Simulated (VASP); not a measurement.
Wanted: the native input for a VASP 6.6.1 run.

```
Task                   : relaxation of cell and atoms
Functional             : PBE
Potentials or basis    : VASP PAW PBE potentials, release 64 (Gd, Al, N)
Cutoff                 : 600 eV
k mesh                 : 6 × 6 × 6
Occupations            : gaussian, width 0.1 eV
Spin                   : collinear spin, ferromagnetic start
Starting moments       : [7.53, 0.0, 0.0, 0.0, 0.0, 0.0] μB
Dipole correction      : no
Further INCAR settings : ALGO = Normal; EDIFF = 1e-06; IBRION = 2; EDIFFG = -0.04; NSW = 90; ISIF = 3
```

The structure of GdAl2N3 lies in POSCAR:

```
GdAl2N3
1.0
    5.3510962170      0.0000000000      0.0000000000
   -2.6755481085      4.6341852620      0.0000000000
    0.0000000000      0.0000000000      2.6765234640
Gd Al N
1 2 3
Direct
    0.0000000000      0.0000000000      0.0000000000
    0.6666666667      0.3333333333      0.0000000000
    0.3333333333      0.6666666667      0.0000000000
    0.5000000000      0.5000000000      0.5000000000
    0.5000000000      0.0000000000      0.5000000000
    0.0000000000      0.5000000000      0.5000000000
```

One way to write it, as run:

INCAR

```
ALGO = Normal
EDIFF = 1E-6
EDIFFG = -0.04
ENCUT = 600
GGA = PE
IBRION = 2
ISIF = 3
ISMEAR = 0
ISPIN = 2
LASPH = T
LCHARG = F
LMAXMIX = 6
LORBIT = 11
LREAL = F
LWAVE = F
MAGMOM = 7.53 0 0 0 0 0
NELM = 150
NSW = 90
PREC = Accurate
SIGMA = 0.1
```

KPOINTS

```
k-points
0
Gamma
  6 6 6
```

Potentials or basis: VASP PAW PBE potentials, release 64 (Gd, Al, N).

The run is started by

```sh
$ cat potpaw_PBE.64/Gd/POTCAR potpaw_PBE.64/Al/POTCAR potpaw_PBE.64/N/POTCAR > POTCAR
$ mpirun -np 1 vasp_std > vasp.out
```

It gave:

* Relaxed volume: 11.02 Å³/atom
* Relaxed cell: a = 5.312 Å, b = 5.312 Å, c = 2.707 Å, α = 90.00°, β = 90.00°, γ = 120.00°
* Space group after relaxing (to 0.05 Å): P6/mmm (No. 191)
* Energy gained by relaxing: 2.3 meV/atom
* Ionic steps: 2
* Pressure after relaxing: -0.3 GPa
* Net moment: 6.77 μB per cell
* Site moments: Gd +6.68; Al +0.00; N -0.04 μB
* Valence electrons inside the program's atomic spheres: Gd 15.36; Al 0.71; N 3.71

Caveat: the k points lie up to 0.39 Å⁻¹ apart in the final cell; a cell with one magnetic atom can't hold antiferromagnetic order, which such compounds often take; without U or exact exchange the f levels are misplaced, which can close gaps and shift moments and volumes.

Wall time 10 min on 1 thread of AMD EPYC 9R45 96-Core Processor (Zen 5) (shared host), peak memory 0.32 GiB.
